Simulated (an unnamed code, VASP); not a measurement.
Mg5Se2: VASP beside the unnamed code

Contents of INCAR:

```
SYSTEM = Mg5Se2
  ALGO = Normal
  EDIFF = 1E-6
  EDIFFG = -0.08
  ENCUT = 600
  GGA = PE
  IBRION = 2
  ISIF = 3
  ISMEAR = 0
  LASPH = .True.
  LCHARG = .False.
  LREAL = .False.
  LWAVE = .False.
  NELM = 60
  NSW = 36
  PREC = Accurate
  SIGMA = 0.2
```

Contents of KPOINTS:

```
k-points
0
Gamma
  3 3 3
  0 0 0
```

File POSCAR:

```
Mg5Se2
1.0
    7.4300000000     -2.8800000000      0.0000000000
    7.4300000000      2.8800000000      0.0000000000
   -0.7750890200      0.0000000000      6.3125935200
Mg Se
10 4
Direct
    0.4273000000      0.5727000000      0.7500000000
    0.7853000000      0.6401000000      0.3138000000
    0.3599000000      0.2147000000      0.1862000000
    0.1910000000      0.0006000000      0.4213000000
    0.9994000000      0.8090000000      0.0787000000
    0.5727000000      0.4273000000      0.2500000000
    0.6401000000      0.7853000000      0.8138000000
    0.2147000000      0.3599000000      0.6862000000
    0.0006000000      0.1910000000      0.9213000000
    0.8090000000      0.9994000000      0.5787000000
    0.5830000000      0.2050000000      0.9230000000
    0.7950000000      0.4170000000      0.5770000000
    0.2050000000      0.5830000000      0.4230000000
    0.4170000000      0.7950000000      0.0770000000
```

Input for the unnamed code:

```yaml
crystal:
  lattice:
    - [7.43, -2.88, 0.0]
    - [7.43, 2.88, 0.0]
    - [-0.77508902, 0.0, 6.31259352]
  atoms:
    - { symbol: Mg, position: [0.4273, 0.5727, 0.75] }
    - { symbol: Mg, position: [0.7853, 0.6401, 0.3138] }
    - { symbol: Mg, position: [0.3599, 0.2147, 0.1862] }
    - { symbol: Mg, position: [0.191, 0.0006, 0.4213] }
    - { symbol: Mg, position: [0.9994, 0.809, 0.0787] }
    - { symbol: Mg, position: [0.5727, 0.4273, 0.25] }
    - { symbol: Mg, position: [0.6401, 0.7853, 0.8138] }
    - { symbol: Mg, position: [0.2147, 0.3599, 0.6862] }
    - { symbol: Mg, position: [0.0006, 0.191, 0.9213] }
    - { symbol: Mg, position: [0.809, 0.9994, 0.5787] }
    - { symbol: Se, position: [0.583, 0.205, 0.923] }
    - { symbol: Se, position: [0.795, 0.417, 0.577] }
    - { symbol: Se, position: [0.205, 0.583, 0.423] }
    - { symbol: Se, position: [0.417, 0.795, 0.077] }
basis:
  ecutwfc: 420
kpoints:
  mp_grid: { grid: [3, 3, 3] }
hamiltonian:
  xc: pbe
scf:
  occupations: { method: gaussian, width: 0.2 }
  lower_state_search: "off"
output:
  forces: true
  stress: true
  eigenvalues: true
relax:
  adjacent_minimum: "off"
  f_tol: 0.08
  max_steps: 16
  cell: { stress_tol: 0.8 }
```

Alike in both runs: task relaxation of cell and atoms; functional PBE; k mesh 3 × 3 × 3; occupations gaussian, width 0.2 eV; no spin polarisation.

```csv
,VASP,unnamed code
version,VASP 6.6.1,unnamed code
potentials or method,"VASP PAW PBE potentials, release 64 (Mg, Se)","scalar-relativistic, plane waves, PAW"
plane-wave cutoff (eV),600,420
valence electrons in the cell,44,164
```

|  | VASP | unnamed code | unnamed code less VASP |
| --- | --- | --- | --- |
| gap on the k mesh at the Fermi level, each at its own relaxed structure (eV) | none | none | - |
| relaxed volume (Å³/atom) | 22.10 | 22.27 | +0.170 |
| relaxed length of the cell vector where the two differ most in proportion (Å) | 6.179 | 6.220 | +0.0406 |

A gap of «none» marks a metal or a gap that the smearing closes. VASP's potentials hold 44 valence electrons a cell and the unnamed code's 164, so a difference there can come from the potentials and not from the codes.

The k mesh is coarse, so the values compare programs but aren't converged.

Run times:

|  | VASP | unnamed code |
| --- | --- | --- |
| wall time | not given | 119 s |
| run on | 1 core | 1 thread |
| processor | AMD EPYC 7R13 (Zen 3) | Intel Xeon 6975P-C (Granite Rapids) |
| launch command | `mpirun -np 1 vasp_std > vasp.out` | `dft run input.yaml --threads 1 --pin off --max-ram 2560MiB --backend cpu --events-out ev --progress --plain --runs-dir out` |

Each run was timed once on a host shared with other jobs, which can slow it. The unnamed code's time covers its whole relaxation, of 10 steps. The unnamed code was a development build.
